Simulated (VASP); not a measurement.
Write the native input for VASP 6.6.1 that does the following.

* Task: single point
* Functional: PBEsol
* Potentials or basis: VASP PAW PBE potentials, release 64 (Ti_sv, Sn_d, O)
* Cutoff: 700 eV
* k mesh: 1 × 1 × 1, shifted
* Occupations: fermi-dirac, width 0.05 eV
* Spin: no spin polarisation
* Dipole correction: no
* Further INCAR settings: LREAL = Auto; ALGO = Normal; EDIFF = 1e-06; NBANDS = 339; ISYM = -1

The structure of Ti5Sn3O16 lies in POSCAR:

```
Ti5Sn3O16
1.0
    9.3178280000      0.0000000000      0.0000000000
    0.0000000000      9.3178280000      0.0000000000
    0.0000000000      0.0000000000      9.1280950000
Ti Sn O
15 9 48
Direct
    0.9991960000      0.0001090000      0.9993510000
    0.0005730000      0.0024950000      0.3346600000
    0.0025740000      0.9963560000      0.6658110000
    0.5033340000      0.0029940000      0.9984320000
    0.5058450000      0.9997710000      0.3302040000
    0.5006380000      0.9987480000      0.6684230000
    0.2485960000      0.2500970000      0.1693140000
    0.2456170000      0.2521960000      0.5007680000
    0.2523330000      0.2508470000      0.8333630000
    0.7496340000      0.2506840000      0.1634480000
    0.7474970000      0.2514400000      0.4992270000
    0.7527640000      0.2486060000      0.8303070000
    0.7504160000      0.7489910000      0.1665700000
    0.7512540000      0.7500310000      0.4990810000
    0.7503280000      0.7453260000      0.8326620000
    0.9953150000      0.4978960000      0.9984640000
    0.9991380000      0.5034710000      0.3339040000
    0.9979200000      0.4963830000      0.6652890000
    0.5017700000      0.4996620000      0.0026810000
    0.5028070000      0.4996040000      0.3359040000
    0.5005830000      0.4977250000      0.6672140000
    0.2521060000      0.7488400000      0.1641890000
    0.2526580000      0.7475770000      0.5021310000
    0.2484690000      0.7503540000      0.8311000000
    0.1523400000      0.1513600000      0.0000470000
    0.1543480000      0.1521780000      0.3294550000
    0.1507470000      0.1506530000      0.6668210000
    0.1511880000      0.6512530000      0.9966440000
    0.1539450000      0.6500050000      0.3353500000
    0.1487400000      0.6544090000      0.6650720000
    0.6521490000      0.1507250000      0.0015210000
    0.6549210000      0.1511490000      0.3351840000
    0.6514970000      0.1493620000      0.6680060000
    0.6538220000      0.6559140000      0.0018490000
    0.6537170000      0.6524520000      0.3337880000
    0.6511920000      0.6530460000      0.6665490000
    0.3455080000      0.3527190000      0.9989890000
    0.3506490000      0.3497290000      0.3332140000
    0.3438320000      0.3499200000      0.6689370000
    0.3452790000      0.8495430000      0.0021840000
    0.3446700000      0.8472530000      0.3311380000
    0.3449190000      0.8443400000      0.6661690000
    0.8473090000      0.3513160000      0.0004000000
    0.8472850000      0.3452510000      0.3320750000
    0.8449240000      0.3486080000      0.6699860000
    0.8454480000      0.8468380000      0.9998510000
    0.8451130000      0.8536400000      0.3306770000
    0.8473970000      0.8478200000      0.6670630000
    0.0939710000      0.3983360000      0.1664010000
    0.0990160000      0.4040060000      0.5001700000
    0.0988350000      0.4036310000      0.8346620000
    0.0959290000      0.9025950000      0.1644930000
    0.0953010000      0.9033600000      0.5016540000
    0.0993730000      0.9034000000      0.8354370000
    0.5992900000      0.4012840000      0.1672110000
    0.5998620000      0.4058250000      0.4996080000
    0.5964930000      0.4016200000      0.8270820000
    0.5962780000      0.9004680000      0.1630900000
    0.5979620000      0.9002320000      0.5032900000
    0.5976510000      0.9020130000      0.8338370000
    0.4038420000      0.0976290000      0.1664450000
    0.4037760000      0.0987110000      0.5002490000
    0.4069580000      0.0974890000      0.8324830000
    0.4006270000      0.5998920000      0.1647160000
    0.4002410000      0.5959950000      0.5029760000
    0.4016830000      0.5974940000      0.8319840000
    0.8988590000      0.0963060000      0.1688270000
    0.9054020000      0.1011250000      0.5019090000
    0.9031930000      0.0978540000      0.8368040000
    0.9003120000      0.5963290000      0.1685220000
    0.9026870000      0.5972410000      0.5017010000
    0.9020970000      0.5970410000      0.8343040000
```

These files were run (other wordings do the same):

INCAR

```
SYSTEM = Ti5Sn3O16
  PREC = Accurate
  ENCUT = 700
  EDIFF = 1E-6
  ISMEAR = -1
  SIGMA = 0.05
  LREAL = Auto
  LASPH = .TRUE.
  NELM = 120
  ALGO = Normal
  ISIF = 2
  LWAVE = .FALSE.
  LCHARG = .FALSE.
  GGA = PS
  NBANDS = 339
  ISYM = -1
  GGA_COMPAT = .FALSE.
```

KPOINTS

```
explicit points
1
Reciprocal
  0.25000000   0.25000000   0.25000000 1
```

Potentials or basis: VASP PAW PBE potentials, release 64 (Ti_sv, Sn_d, O).

The run is started by

```bash
$ cat potpaw_PBE.64/Ti_sv/POTCAR potpaw_PBE.64/Sn_d/POTCAR potpaw_PBE.64/O/POTCAR > POTCAR
$ mpirun -np 1 vasp_std > vasp.out
```

It gave:

```yaml
Pressure: 2.0 GPa
Largest_force: 3.299 eV/Å
Band_gap_on_the_k_mesh: 2.07 eV
```

Caveat: the PAW data sets were made with another functional, which shifts forces and pressure a little; spin-orbit coupling is left out, which moves the levels of the heavy elements; a shifted mesh leaves out Γ, where band edges can lie.

Wall time 15 min on 1 thread of Intel(R) Xeon(R) 6975P-C (Granite Rapids), with other jobs on the host, peak memory 1.1 GiB.
